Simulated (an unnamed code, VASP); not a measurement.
One calculation of SnS2, two programs

File INCAR:

```
PREC = Accurate
ENCUT = 400
EDIFF = 1E-6
ISMEAR = 0
SIGMA = 0.04
LREAL = False
LASPH = True
NELM = 120
ALGO = Normal
ISIF = 2
LWAVE = False
LCHARG = False
LDIPOL = True
IDIPOL = 3
DIPOL = 0.5 0.5 0.640
GGA = PS
NBANDS = 49
GGA_COMPAT = False
NELMDL = -8
```

Contents of KPOINTS:

```
regular mesh
0
Gamma
  6 6 1
```

The input POSCAR:

```
SnS2
1.0
    6.4274940530      0.0000000000      0.0000000000
   -3.2137470265      5.5663731326      0.0000000000
    0.0000000000      0.0000000000     24.9200000000
S Sn
6 3
Direct
    0.6666670000      0.6666670000      0.5818724326
    0.3338558447      0.9989906217      0.5818714049
    1.0015463182      0.3340630988      0.5818716013
    0.3341309500      0.3327786630      0.6984379729
    1.0000675186      0.6664407576      0.6984117349
    0.6677973205      1.0005108074      0.6984392016
    0.3340540679      0.6665792362      0.6404337929
    0.0006701751     -0.0000459740      0.6402042980
    0.6672924396      0.3331941810      0.6401605772
```

Input for the unnamed code:

```yaml
crystal:
  lattice:
    - [6.427494053, 0.0, 0.0]
    - [-3.2137470265, 5.5663731326, 0.0]
    - [0.0, 0.0, 24.92]
  atoms:
    - { symbol: S, position: [0.666667, 0.666667, 0.5818724326] }
    - { symbol: S, position: [0.3338558447, 0.9989906217, 0.5818714049] }
    - { symbol: S, position: [1.0015463182, 0.3340630988, 0.5818716013] }
    - { symbol: Sn, position: [0.3340540679, 0.6665792362, 0.6404337929] }
    - { symbol: Sn, position: [0.0006701751, -4.5974e-05, 0.640204298] }
    - { symbol: Sn, position: [0.6672924396, 0.333194181, 0.6401605772] }
    - { symbol: S, position: [0.33413095, 0.332778663, 0.6984379729] }
    - { symbol: S, position: [1.0000675186, 0.6664407576, 0.6984117349] }
    - { symbol: S, position: [0.6677973205, 1.0005108074, 0.6984392016] }
basis:
  ecutwfc: 420
kpoints:
  mp_grid: { grid: [6, 6, 1] }
hamiltonian:
  xc: pbesol
  pseudopotentials: { kind: paw, paw: { folder: soft_1 } }
scf:
  occupations: { method: gaussian, width: 0.04 }
  n_extra_bands: 9
  max_iter: 160
output:
  forces: true
  eigenvalues: true
  write_density: true
  write_potential: true
  elf: true
  volumetric_format: npy
efield:
  axis: 3
  dipole_correction: true
```

Alike in both runs: task single point; functional PBEsol; k mesh 6 × 6 × 1; occupations gaussian, width 0.04 eV; no spin polarisation.

```csv
,VASP,unnamed code
version,VASP 6.6.1,unnamed code
potentials or method,"VASP PAW PBE potentials, release 64 (S, Sn_d)","scalar-relativistic, plane waves, PAW"
plane-wave cutoff (eV),400,420
valence electrons in the cell,78,78
```

The unnamed code gave:

```
gap on the k mesh at the Fermi level (eV) : 1.57
least direct gap on the mesh (eV)         : 1.77
rms of the force components (eV/Å)        : 0.024
```

What did VASP give for the same quantities?

gap on the k mesh at the Fermi level (eV): 1.57; least direct gap on the mesh (eV): 1.78; rms of the force components (eV/Å): 0.023.

VASP's potentials were made for PBE, not for PBEsol, and the unnamed code warns of the same on its side.

Run times:

|  | unnamed code | VASP |
| --- | --- | --- |
| wall time | 43 s | not given |
| run on | 2 threads | 1 core |
| processor | AMD EPYC 7R13 (Zen 3) | Intel Xeon 8259CL |
| launch command | `dft run input.yaml --threads 2 --pin off --max-ram 32768MiB --backend cpu --events-out ev --progress --plain --runs-dir out` | `mpirun -np 1 vasp_std > vasp.out` |

Each run was timed once on a shared host, so it is rough. A run may also have computed things that aren't shown. The unnamed code was a development build. These times show the scale of the cost.
